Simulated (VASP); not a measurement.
# MnSi (Fm-3m) in VASP: relaxation of cell and atoms with PBE

Aim: the relaxation of cell and atoms of MnSi with PBE.

Everything below comes from runs of VASP 6.6.1. Logs are shortened: lines on timing, memory, paths and dates and some standing lists are left out, and cuts for length are marked.

### 1 The cell of the first run

Symmetry: Fm-3m, No. 225, cubic system. Conventional cell: a = 4.873 Å, b = 4.873 Å, c = 4.873 Å, α = 90.00°, β = 90.00°, γ = 90.00°. Within 3.2 Å of Mn (site symmetry m-3m) lie 6 Si at 2.44 Å. Si (site symmetry m-3m) has 6 Mn at 2.44 Å within 3.2 Å.

The cell was generated, and may not be a known phase.

### 2 Relaxation of cell and atoms, PBE, collinear spin

Input file INCAR:

```
PREC = Accurate ; ENCUT = 600
EDIFF = 1E-6 ; ISMEAR = 0
SIGMA = 0.1 ; LREAL = False
LASPH = True ; NELM = 150
ALGO = Fast ; ISIF = 3
LWAVE = False ; LCHARG = False
ISPIN = 2 ; MAGMOM = 2.73 -0.14
LORBIT = 11 ; LMAXMIX = 4
GGA = PE ; IBRION = 2
NSW = 100 ; EDIFFG = -0.01
```

Input file KPOINTS:

```
Automatic mesh
0
Gamma
  20 20 20
```

Input file POSCAR:

```
MnSi
1.0
    0.0000000000      2.4364189200      2.4364189200
    2.4364189200      0.0000000000      2.4364189200
    2.4364189200      2.4364189200      0.0000000000
Mn Si
1 1
Direct
    0.0000000000      0.0000000000      0.0000000000
    0.5000000000      0.5000000000      0.5000000000
```

Potentials or basis: VASP PAW PBE potentials, release 64 (Mn_pv, Si).

Run with:

```sh
$ cat potpaw_PBE.64/Mn_pv/POTCAR potpaw_PBE.64/Si/POTCAR > POTCAR
$ mpirun -np 1 vasp_std > vasp.out
```

OUTCAR:

```text
PREC = Accurate
   ENCUT = 600
   EDIFF = 1E-6
   ISMEAR = 0
   LREAL = False
   LASPH = True
   NELM = 150
   ISIF = 3
   ISPIN = 2
   LORBIT = 11
   GGA = PE
   IBRION = 2
   NSW = 100
   EDIFFG = -0.01

 ion  position               nearest neighbor table
   1  0.000  0.000  0.000-   2 2.44   2 2.44   2 2.44   2 2.44   2 2.44   2 2.44
   2  0.500  0.500  0.500-   1 2.44   1 2.44   1 2.44   1 2.44   1 2.44   1 2.44

  LATTYP: Found a face centered cubic cell.
 ALAT       =     4.8728378400

  Lattice vectors:

 A1 = (   0.0000000000,   2.4364189200,   2.4364189200)
 A2 = (   2.4364189200,   0.0000000000,   2.4364189200)
 A3 = (   2.4364189200,   2.4364189200,   0.0000000000)

Analysis of symmetry for initial positions (statically):
=====================================================================
 Subroutine PRICEL returns:
 Original cell was already a primitive cell.

 Routine SETGRP: Setting up the symmetry group for a
 face centered cubic supercell.

 Subroutine GETGRP returns: Found 48 space group operations
 (whereof 48 operations were pure point group operations)
 out of a pool of 48 trial point group operations.

The static configuration has the point symmetry O_h .

Analysis of symmetry for dynamics (positions and initial velocities):
=====================================================================
 Subroutine PRICEL returns:
 Original cell was already a primitive cell.

 Routine SETGRP: Setting up the symmetry group for a
 face centered cubic supercell.

 Subroutine GETGRP returns: Found 48 space group operations
 (whereof 48 operations were pure point group operations)
 out of a pool of 48 trial point group operations.

The dynamic configuration has the point symmetry O_h .

Analysis of structural, dynamic, and magnetic symmetry:
=====================================================================
 Subroutine PRICEL returns:
 Original cell was already a primitive cell.

 Routine SETGRP: Setting up the symmetry group for a
 face centered cubic supercell.

 Subroutine GETGRP returns: Found 48 space group operations
 (whereof 48 operations were pure point group operations)
 out of a pool of 48 trial point group operations.

The overall configuration has the point symmetry O_h .

 Subroutine INISYM returns: Found 48 space group operations
 (whereof 48 operations are pure point group operations),
 and found     1 'primitive' translations

----------------------------------------------------------------------------------------

                                     Primitive cell

  volume of cell :      28.9258

[... 121 lines left out ...]
 RMM-DIIS sequential band-by-band and
 Gauss-broadening in eV      SIGMA  =   0.10
  energy-cutoff  :      600.00
  volume of cell :       28.93
 maximum number of plane-waves:       982
   NGX = 13   NGY = 13   NGZ = 13

--------------------------------------- Ionic step        1  -------------------------------------------

 number of electron      17.0000006 magnetization       2.5448333

 Free energy of the ion-electron system (eV)
  ---------------------------------------------------
  ext. energy  EPLUGINS =         0.00000000
  ---------------------------------------------------
  free energy    TOTEN  =       -14.15149370 eV

  energy without entropy =      -14.14391128  energy(sigma->0) =      -14.14770249

------------------------ aborting loop because EDIFF is reached ----------------------------------------

  FORCE on cell =-STRESS in cart. coord.  units (eV):
  Direction    XX          YY          ZZ          XY          YZ          ZX
  --------------------------------------------------------------------------------------
  -------------------------------------------------------------------------------------
  Total       -0.2684411     -0.2684411     -0.2684411      0.0000000     -0.0000000      0.0000000
  in kB      -14.8687238    -14.8687238    -14.8687238      0.0000000     -0.0000000      0.0000000
  external PRESSURE =     -14.8687238 kB  Pullay stress =       0.0000000 kB
[... 59 lines left out ...]
--------------------------------------- Ionic step        3  -------------------------------------------

 number of electron      17.0000012 magnetization       2.4757387

 Free energy of the ion-electron system (eV)
  ---------------------------------------------------
  ext. energy  EPLUGINS =         0.00000000
  ---------------------------------------------------
  free energy    TOTEN  =       -14.15377877 eV

  energy without entropy =      -14.14617975  energy(sigma->0) =      -14.14997926

 E-fermi :   8.7967     XC(G=0): -11.6903

 val. band max:        8.7960892129   @ k =   0.5000   0.4500   0.0500
 cond. band min:       8.7978970392   @ k =  -0.3000   0.3500   0.0500
 fundamental gap:      0.0018078263
 Fermi energy:         8.7967237403

 spin component 1

 k-point     1 :       0.0000    0.0000    0.0000
  band No.  band energies     occupation
      1     -40.5123      1.00000
      2     -40.5123      1.00000
      3     -40.5123      1.00000
      4      -2.7953      1.00000
      5       6.1159      1.00000
      6       6.1159      1.00000
      7       6.1160      1.00000
      8       6.5941      1.00000
      9       6.5941      1.00000
     10      12.4840      0.00000
     11      12.4840      0.00000
     12      12.4840      0.00000
     13      18.9502      0.00000
[... 356 lines left out ...]
      2     -40.5162      1.00000
      3     -40.5154      1.00000
      4      -0.3512      1.00000
      5       3.8623      1.00000
      6       5.5377      1.00000
      7       5.5466      1.00000
      8       6.9146      1.00000
      9       7.0397      1.00000
     10       8.2636      1.00000
     11      13.0891      0.00000
     12      14.6151      0.00000
     13      15.3846      0.00000

 [... further k-points ...]

 spin component 2

 k-point     1 :       0.0000    0.0000    0.0000
  band No.  band energies     occupation
      1     -37.8114      1.00000
      2     -37.8114      1.00000
      3     -37.8114      1.00000
      4      -2.7512      1.00000
      5       8.2194      1.00000
      6       8.2195      1.00000
      7       8.4376      1.00000
      8       8.4377      1.00000
      9       8.4377      1.00000
     10      12.3526      0.00000
     11      12.3526      0.00000
     12      12.3526      0.00000
     13      19.6326      0.00000
[... 397 lines left out ...]
  FREE ENERGIE OF THE ION-ELECTRON SYSTEM (eV)
  ---------------------------------------------------
  free  energy   TOTEN  =       -14.1537787716 eV

  energy  without entropy=      -14.1461797544  energy(sigma->0) =      -14.14997926

 reached required accuracy - stopping structural energy minimisation

 total charge

# of ion       s       p       d       tot
------------------------------------------
    1        0.321   6.255   5.210  11.786
    2        0.788   0.898   0.000   1.686
--------------------------------------------------
tot          1.109   7.153   5.210  13.472

 magnetization (x)

# of ion       s       p       d       tot
------------------------------------------
    1        0.056   0.008   2.514   2.578
    2       -0.022  -0.090   0.000  -0.112
--------------------------------------------------
tot          0.035  -0.082   2.514   2.467
```

OSZICAR:

```text
N       E                     dE             d eps       ncg     rms          rms(c)
DAV:   1     0.119749529522E+03    0.11975E+03   -0.10418E+04 13360   0.152E+03
DAV:   2    -0.122507255553E+02   -0.13200E+03   -0.12705E+03 13487   0.364E+02
DAV:   3    -0.159450268388E+02   -0.36943E+01   -0.36362E+01 16436   0.675E+01
[... 25 lines left out ...]
DAV:   1    -0.141559181347E+02   -0.21861E-02   -0.20909E-02 15577   0.244E+00    0.466E-01
RMM:   2    -0.141575383930E+02   -0.16203E-02   -0.24200E-02 13329   0.166E+00    0.643E-01
RMM:   3    -0.141538078078E+02    0.37306E-02   -0.64721E-03 13341   0.944E-01    0.579E-02
RMM:   4    -0.141537845631E+02    0.23245E-04   -0.18720E-04 13312   0.980E-02    0.420E-02
RMM:   5    -0.141537785251E+02    0.60380E-05   -0.36243E-05 12928   0.493E-02    0.922E-03
RMM:   6    -0.141537787716E+02   -0.24650E-06   -0.29529E-06 10620   0.182E-02
   3 F= -.14153779E+02 E0= -.14149979E+02  d E =-.228507E-02  mag=     2.4757
```

CONTCAR:

```text
MnSi
   1.00000000000000
    -0.0000000000000000    2.4223665001863623    2.4223665001863623
     2.4223665001863623   -0.0000000000000000    2.4223665001863623
     2.4223665001863623    2.4223665001863623    0.0000000000000000
  Mn              Si
     1     1
Direct
     0.0000000000000000    0.0000000000000000    0.0000000000000000
     0.5000000000000000    0.5000000000000000    0.5000000000000000

  0.00000000E+00  0.00000000E+00  0.00000000E+00
  0.00000000E+00  0.00000000E+00  0.00000000E+00
```

Wall time 11 min (1 thread of Oxide Virtual Turin-like, shared host); peak memory 0.3 GiB.

What came out:

```
Free energy                                           : -14.1538 eV
Relaxed volume                                        : 14.21 Å³/atom
Relaxed cell                                          : a = 3.426 Å, b = 3.426 Å, c = 3.426 Å, α = 60.00°, β = 60.00°, γ = 60.00°
Space group after relaxing (to 0.1 Å)                 : Fm-3m (No. 225)
Energy gained by relaxing                             : 1.1 meV/atom
Ionic steps                                           : 3
Pressure after relaxing                               : 0.1 GPa
Net moment                                            : 2.48 μB per cell
Site moments                                          : Mn +2.58; Si -0.11 μB
Valence electrons inside the program's atomic spheres : Mn 11.79; Si 1.69
```

Step by step:
```
step  energy change (eV)  largest force (eV/Å)  pressure (GPa)  volume (Å³)
   1              0.0000                0.0000           -1.49        28.93
   2             -0.0022                0.0000            0.17        28.37
   3             -0.0023                0.0000            0.07        28.43
```

Final structure:
```
Mn Si
1.0
     0.00000    2.42237    2.42237
     2.42237    0.00000    2.42237
     2.42237    2.42237    0.00000
Mn Si
1 1
Direct
  0.00000 0.00000 0.00000
  0.50000 0.50000 0.50000
```
